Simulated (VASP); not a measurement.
# WSeS in VASP: single point with LDA

Aim: the single point of WSeS with LDA.

Everything below comes from runs of VASP 6.6.1. Logs are shortened: lines on timing, memory, paths and dates and some standing lists are left out, and cuts for length are marked.

### Step 1. The cell of the first run

The cell holds a slab with vacuum, 3 atoms: a = 3.156 Å, b = 3.156 Å, c = 24.340 Å, α = 90.00°, β = 90.00°, γ = 120.00°.

### Step 2. Single point, LDA

File INCAR:

```
SYSTEM = WSeS
PREC = Accurate
ENCUT = 400
EDIFF = 1E-6
ISMEAR = 0
SIGMA = 0.04
LREAL = .FALSE.
LASPH = .TRUE.
NELM = 120
ALGO = Normal
ISIF = 2
LWAVE = .FALSE.
LCHARG = .TRUE.
LDIPOL = .TRUE.
IDIPOL = 3
DIPOL = 0.5 0.5 0.624
LELF = .TRUE.
LVHAR = .TRUE.
LVACPOTAV = .TRUE.
NBANDS = 20
GGA_COMPAT = .FALSE.
NELMDL = -8
```

File KPOINTS:

```
regular mesh
0
G
  12 12 1
  0 0 0
```

File POSCAR:

```
WSeS
1.0
    3.1557112190      0.0000000000      0.0000000000
   -1.5778556095      2.7329260827      0.0000000000
    0.0000000000      0.0000000000     24.3400000000
S W Se
1 1 1
Direct
    0.3333333333      0.6666666667      0.5583175314
    0.6666666667      0.3333333333      0.6216143309
    0.3333333333      0.6666666667      0.6918563145
```

Potentials or basis: VASP PAW LDA potentials, release 64 (S, W_sv, Se).

Run with:

```sh
$ cat potpaw_LDA.64/S/POTCAR potpaw_LDA.64/W_sv/POTCAR potpaw_LDA.64/Se/POTCAR > POTCAR
$ mpirun -np 1 vasp_std > vasp.out
```

OUTCAR:

```text
SYSTEM = WSeS
   PREC = Accurate
   ENCUT = 400
   EDIFF = 1E-6
   ISMEAR = 0
   LREAL = .FALSE.
   LASPH = .TRUE.
   NELM = 120
   ISIF = 2
   NELMDL = -8

 ion  position               nearest neighbor table
   1  0.333  0.667  0.558-   2 2.39   2 2.39   2 2.39
   2  0.667  0.333  0.622-   1 2.39   1 2.39   1 2.39   3 2.50   3 2.50   3 2.50
   3  0.333  0.667  0.692-   2 2.50   2 2.50   2 2.50

  LATTYP: Found a hexagonal cell.
 ALAT       =     3.1557112190
 C/A-ratio  =     7.7129997997

  Lattice vectors:

 A1 = (   3.1557112190,   0.0000000000,   0.0000000000)
 A2 = (  -1.5778556095,   2.7329260827,   0.0000000000)
 A3 = (   0.0000000000,   0.0000000000,  24.3400000000)

Analysis of symmetry for initial positions (statically):
=====================================================================
 Subroutine PRICEL returns:
 Original cell was already a primitive cell.

 Routine SETGRP: Setting up the symmetry group for a
 hexagonal supercell.

 Subroutine GETGRP returns: Found  6 space group operations
 (whereof  6 operations were pure point group operations)
 out of a pool of 24 trial point group operations.

The static configuration has the point symmetry C_3v.

Analysis of symmetry for dynamics (positions and initial velocities):
=====================================================================
 Subroutine PRICEL returns:
 Original cell was already a primitive cell.

 Routine SETGRP: Setting up the symmetry group for a
 hexagonal supercell.

 Subroutine GETGRP returns: Found  6 space group operations
 (whereof  6 operations were pure point group operations)
 out of a pool of 24 trial point group operations.

The dynamic configuration has the point symmetry C_3v.

 Subroutine INISYM returns: Found  6 space group operations
 (whereof  6 operations are pure point group operations),
 and found     1 'primitive' translations

----------------------------------------------------------------------------------------

                                     Primitive cell

  volume of cell :     209.9161

  direct lattice vectors                    reciprocal lattice vectors
     3.155711219  0.000000000  0.000000000     0.316885776  0.182954088  0.000000000
    -1.577855610  2.732926083  0.000000000     0.000000000  0.365908177  0.000000000
     0.000000000  0.000000000 24.340000000     0.000000000  0.000000000  0.041084634

  length of vectors
     3.155711219  3.155711219 24.340000000     0.365908177  0.365908177  0.041084634

  position of ions in fractional coordinates (direct lattice)
     0.333333333  0.666666667  0.558317531
     0.666666667  0.333333333  0.621614331
     0.333333333  0.666666667  0.691856315

  ion indices of the primitive-cell ions
   primitive index   ion index
                 1           1
                 2           2
                 3           3

----------------------------------------------------------------------------------------

 KPOINTS: regular mesh

Automatic generation of k-mesh.
 Grid dimensions read from file:
 generate k-points for:   12   12    1

 Generating k-lattice:

  Cartesian coordinates                     Fractional coordinates (reciprocal lattice)
     0.026407148  0.015246174  0.000000000     0.083333333  0.000000000  0.000000000
     0.000000000  0.030492348  0.000000000     0.000000000  0.083333333  0.000000000
     0.000000000  0.000000000  0.041084634     0.000000000  0.000000000  1.000000000

  Length of vectors
     0.030492348  0.030492348  0.041084634

  Shift w.r.t. Gamma in fractional coordinates (k-lattice)
     0.000000000  0.000000000  0.000000000

 Subroutine IBZKPT returns following result:
 ===========================================

 Found     19 irreducible k-points:

 Following reciprocal coordinates:
            Coordinates               Weight
  0.000000  0.000000  0.000000      1.000000
  0.083333 -0.000000  0.000000      6.000000
  0.166667 -0.000000  0.000000      6.000000
  0.250000 -0.000000  0.000000      6.000000
  0.333333 -0.000000  0.000000      6.000000
  0.416667 -0.000000  0.000000      6.000000
[... 11 lines left out ...]
  0.333333  0.250000  0.000000     12.000000
  0.333333  0.333333  0.000000      2.000000
   k-points           NKPTS =     19   k-points in BZ     NKDIM =     19   number of bands    NBANDS=     20
   number of dos      NEDOS =    301   number of ions     NIONS =      3
   total plane-waves  NPLWV =  92160
   dimension x,y,z NGX =    24 NGY =   24 NGZ =  160
   dimension x,y,z NGXF=    48 NGYF=   48 NGZF=  320
   ions per type =               1   1   1
   NGX,Y,Z   is equivalent  to a cutoff of  12.64, 12.64, 10.93 a.u.
   NGXF,Y,Z  is equivalent  to a cutoff of  25.29, 25.29, 21.86 a.u.
 SYSTEM =  WSeS
   PREC   = accura    normal or accurate (medium, high low for compatibility)
   ISTART =      0    job   : 0-new  1-cont  2-samecut
   ICHARG =      2    charge: 1-file 2-atom 10-const
   ISPIN  =      1    spin polarized calculation?
   LNONCOLLINEAR =      F non collinear calculations
   LSORBIT =      F    spin-orbit coupling
   LASPH  =      T    aspherical Exc in radial PAW
   ENCUT  =  400.0 eV  29.40 Ry    5.42 a.u.   5.15  5.15 39.69*2*pi/ulx,y,z
   NELM   =    120;   NELMIN=  2; NELMDL= -8     # of ELM steps
   EDIFF  = 0.1E-05   stopping-criterion for ELM
   LREAL  =      F    real-space projection
   EDIFFG = 0.1E-04   stopping-criterion for IOM
   NSW    =      0    number of steps for IOM
   IBRION =     -1    ionic relax: 0-MD 1-quasi-New 2-CG
   NFREE  =      0    steps in history (QN), initial steepest desc. (CG)
   ISIF   =      2    stress and relaxation
   ISYM   =      2    0-nonsym 1-usesym 2-fastsym
   POTIM  = 0.5000    time-step for ionic-motion
   TEBEG  =    0.0;   TEEND  =   0.0 temperature during run
   PSTRESS=    0.0 pullay stress
   NELECT =      26.0000    total number of electrons
   NUPDOWN=      -1.0000    fix difference up-down
   EMIN   =  10.00;   EMAX   =-10.00  energy-range for DOS
   EFERMI =   0.00;   METHOD = LEGACY
   ISMEAR =     0;   SIGMA  =   0.04  broadening in eV -4-tet -1-fermi 0-gaus
   EFERMI_NEDOS =   21; number of points for ismear=-14 and -15
   IALGO  =     38    algorithm
   IMIX   =      4    mixing-type and parameters
     AMIX     =   0.40;   BMIX     =  1.00
     AMIX_MAG =   1.60;   BMIX_MAG =  1.00
  volume/ion in A,a.u.               =      69.97       472.19
  Fermi-wavevector in a.u.,A,eV,Ry     =   0.816051  1.542113  9.060656  0.665939
  Thomas-Fermi vector in A             =   1.926250
   LORBIT       =      0    0 simple, 1 ext, 2 COOP (PROOUT), +10 PAW based schemes
   GGA     = CA    functional components
   LHFCALC =     F    Hartree Fock is set to
   AEXX    =    0.0000 exact exchange contribution
   IVDW    =     0    specifies the selected vdW correction
   LEPSILON=     F    determine dielectric tensor
   LRPA    =     F    only Hartree local field effects (RPA)
 non-spin polarized calculation
 Gauss-broadening in eV      SIGMA  =   0.04
  energy-cutoff  :      400.00
  volume of cell :      209.92
 maximum number of plane-waves:      3839
 NGX is ok and might be reduce to    24
   NGX = 11   NGY = 11   NGZ = 79

 dipolmoment           0.000000      0.000000      0.000012 electrons x Angstroem

 number of electron      25.9999999 magnetization

 dipolmoment           0.000000      0.000000     -0.032489 electrons x Angstroem

 Free energy of the ion-electron system (eV)
  ---------------------------------------------------
  ext. energy  EPLUGINS =         0.00000000
  ---------------------------------------------------
  free energy    TOTEN  =       -25.09924868 eV

  energy without entropy =      -25.09924868  energy(sigma->0) =      -25.09924868

 E-fermi :  -2.1016     XC(G=0):  -3.3924

 val. band max:       -2.4203109522   @ k =   0.3333   0.3333   0.0000
 cond. band min:      -0.6414545212   @ k =   0.1667   0.1667   0.0000
 fundamental gap:      1.7788564310
 Fermi energy:        -2.1015971776

 k-point     1 :       0.0000    0.0000    0.0000
  band No.  band energies     occupation
      1     -75.8171      2.00000
      2     -40.4004      2.00000
      3     -40.1606      2.00000
      4     -40.1606      2.00000
      5     -17.4907      2.00000
      6     -15.8634      2.00000
[... 12 lines left out ...]
     19       3.0283      0.00000
     20       3.1911      0.00000

 k-point     2 :       0.0833   -0.0000    0.0000
  band No.  band energies     occupation
      1     -75.8158      2.00000
      2     -40.3956      2.00000
      3     -40.1863      2.00000
      4     -40.1665      2.00000
      5     -17.3695      2.00000
      6     -15.8078      2.00000
[... 12 lines left out ...]
     19       3.2569      0.00000
     20       3.3571      0.00000

 k-point     3 :       0.1667   -0.0000    0.0000
  band No.  band energies     occupation
      1     -75.8121      2.00000
      2     -40.3825      2.00000
      3     -40.2559      2.00000
      4     -40.1827      2.00000
      5     -17.0221      2.00000
      6     -15.6492      2.00000
[... 12 lines left out ...]
     19       3.6859      0.00000
     20       3.7994      0.00000

 k-point     4 :       0.2500   -0.0000    0.0000
  band No.  band energies     occupation
      1     -75.8072      2.00000
      2     -40.3645      2.00000
      3     -40.3497      2.00000
      4     -40.2047      2.00000
      5     -16.4986      2.00000
      6     -15.4140      2.00000
[... 12 lines left out ...]
     19       4.2489      0.00000
     20       4.4642      0.00000

 k-point     5 :       0.3333   -0.0000    0.0000
  band No.  band energies     occupation
      1     -75.8022      2.00000
      2     -40.4420      2.00000
      3     -40.3464      2.00000
      4     -40.2266      2.00000
      5     -15.8928      2.00000
      6     -15.1500      2.00000
[... 12 lines left out ...]
     19       4.5843      0.00000
     20       4.9303      0.00000

 k-point     6 :       0.4167   -0.0000    0.0000
  band No.  band energies     occupation
      1     -75.7986      2.00000
      2     -40.5087      2.00000
      3     -40.3332      2.00000
      4     -40.2426      2.00000
      5     -15.3702      2.00000
      6     -14.9266      2.00000
[... 12 lines left out ...]
     19       4.7756      0.00000
     20       5.0698      0.00000

 k-point     7 :       0.5000   -0.0000    0.0000
  band No.  band energies     occupation
      1     -75.7973      2.00000
      2     -40.5329      2.00000
      3     -40.3283      2.00000
      4     -40.2484      2.00000
      5     -15.1585      2.00000
      6     -14.8306      2.00000
[... 12 lines left out ...]
     19       5.0151      0.00000
     20       5.2298      0.00000
[... 162 lines left out ...]
 k-point    15 :       0.3333    0.1667    0.0000
  band No.  band energies     occupation
      1     -75.7973      2.00000
      2     -40.4865      2.00000
      3     -40.3284      2.00000
      4     -40.2968      2.00000
      5     -15.1894      2.00000
      6     -14.8203      2.00000
[... 12 lines left out ...]
     19       5.4951      0.00000
     20       6.0560      0.00000

 k-point    16 :       0.4167    0.1667    0.0000
  band No.  band energies     occupation
      1     -75.7961      2.00000
      2     -40.5025      2.00000
      3     -40.3241      2.00000
      4     -40.3069      2.00000
      5     -15.0070      2.00000
      6     -14.7255      2.00000
[... 12 lines left out ...]
     19       6.0300      0.00000
     20       6.4978      0.00000

 k-point    17 :       0.2500    0.2500    0.0000
  band No.  band energies     occupation
      1     -75.7973      2.00000
      2     -40.4644      2.00000
      3     -40.3284      2.00000
      4     -40.3195      2.00000
      5     -15.1997      2.00000
      6     -14.8166      2.00000
[... 12 lines left out ...]
     19       5.5502      0.00000
     20       5.8480      0.00000

 k-point    18 :       0.3333    0.2500    0.0000
  band No.  band energies     occupation
      1     -75.7955      2.00000
      2     -40.4687      2.00000
      3     -40.3570      2.00000
      4     -40.3217      2.00000
      5     -14.9201      2.00000
      6     -14.6606      2.00000
[... 12 lines left out ...]
     19       5.2717      0.00000
     20       6.4685      0.00000

 k-point    19 :       0.3333    0.3333    0.0000
  band No.  band energies     occupation
      1     -75.7948      2.00000
      2     -40.4389      2.00000
      3     -40.4025      2.00000
      4     -40.3193      2.00000
      5     -14.8244      2.00000
      6     -14.5916      2.00000
[... 12 lines left out ...]
     19       4.6606      0.00000
     20       6.7080      0.00000

------------------------ aborting loop because EDIFF is reached ----------------------------------------

  FORCE on cell =-STRESS in cart. coord.  units (eV):
  Direction    XX          YY          ZZ          XY          YZ          ZX
  --------------------------------------------------------------------------------------
  -------------------------------------------------------------------------------------
  Total        1.0865478      1.0865478      0.1773617      0.0000000      0.0000000      0.0000000
  in kB        8.2930393      8.2930393      1.3537074      0.0000000      0.0000000      0.0000000
  external PRESSURE =       5.9799287 kB  Pullay stress =       0.0000000 kB

 VOLUME and BASIS-vectors are now :
 -----------------------------------------------------------------------------
  energy-cutoff  :      400.00
  volume of cell :      209.92
      direct lattice vectors                 reciprocal lattice vectors
     3.155711219  0.000000000  0.000000000     0.316885776  0.182954088  0.000000000
    -1.577855610  2.732926083  0.000000000     0.000000000  0.365908177  0.000000000
     0.000000000  0.000000000 24.340000000     0.000000000  0.000000000  0.041084634

 POSITION                                       TOTAL-FORCE (eV/Angst)
 -----------------------------------------------------------------------------------
     -0.00000      1.82195     13.58945        -0.000000      0.000000     -0.008302
      1.57786      0.91098     15.13009        -0.000000     -0.000000     -0.103140
     -0.00000      1.82195     16.83978         0.000000     -0.000000      0.111441
 -----------------------------------------------------------------------------------
    total drift:                                0.000000     -0.000000      0.000316

  FREE ENERGIE OF THE ION-ELECTRON SYSTEM (eV)
  ---------------------------------------------------
  free  energy   TOTEN  =       -25.0992486805 eV

  energy  without entropy=      -25.0992486805  energy(sigma->0) =      -25.09924868

 vacuum level on the upper side and lower side of the slab         2.879         3.561
```

Run time: 96 s. Hardware: 1 thread of Intel Xeon 8481C, shared host; peak memory 0.26 GiB.

What came out:

```
Free energy            : -25.0992 eV
Largest force          : 0.111 eV/Å
Band gap on the k mesh : 1.78 eV (least direct gap 2.03 eV)
```

Forces in eV/Å, atoms in the order of the input:
```
S    0.000  0.000 -0.008
W    0.000  0.000 -0.103
Se   0.000  0.000  0.111
```

Caveat: spin-orbit coupling is left out, which moves the levels of the heavy elements.
